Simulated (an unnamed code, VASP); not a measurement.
LiBe4: VASP beside the unnamed code

```
CELL_PARAMETERS angstrom
3.52887 0.00000 0.00000
0.00000 3.52887 0.00000
0.00000 0.00000 3.52887
ATOMIC_POSITIONS crystal
Li 0.50000 0.50000 0.50000
Be 0.00000 0.50000 0.50000
Be 0.50000 0.00000 0.50000
Be 0.50000 0.50000 0.00000
Be 0.00000 0.00000 0.00000
```

Alike in both runs: task relaxation of cell and atoms; functional PBE; k mesh 5 × 5 × 5; occupations gaussian, width 0.2 eV; no spin polarisation.

|  | VASP | unnamed code |
| --- | --- | --- |
| version | VASP 6.6.1 | unnamed code |
| potentials or method | VASP PAW PBE potentials, release 64 (Li_sv, Be), cutoff 750 eV | scalar-relativistic, plane waves, PAW |
| valence electrons in the cell | 11 | 11 |

```tsv
	VASP	unnamed code	unnamed code less VASP
gap on the k mesh at the Fermi level, each at its own relaxed structure (eV)	none	none	-
relaxed volume (Å³/atom)	10.81	10.82	+0.020
relaxed length of the cell vector where the two differ most in proportion (Å)	3.780	3.783	+0.0023
```

A gap of «none» marks a metal or a gap that the smearing closes.

Noted on VASP's run: the volume moved by over 15 %.

Run times:

|  | VASP | unnamed code |
| --- | --- | --- |
| wall time | not given | 2.7 s |
| run on | 1 core | 1 thread |
| processor | Intel Xeon 8259CL | Arm Neoverse V1 |
| launch command | `mpirun -np 1 vasp_std > vasp.out` | `dft run input.yaml --threads 1 --pin off --max-ram 2560MiB --backend cpu --events-out ev --progress --plain --runs-dir out` |

Each run was timed once on a host shared with other jobs, which can slow it. The unnamed code's time covers its whole relaxation, of 5 steps. The unnamed code was a development build. These times show the scale of the cost.
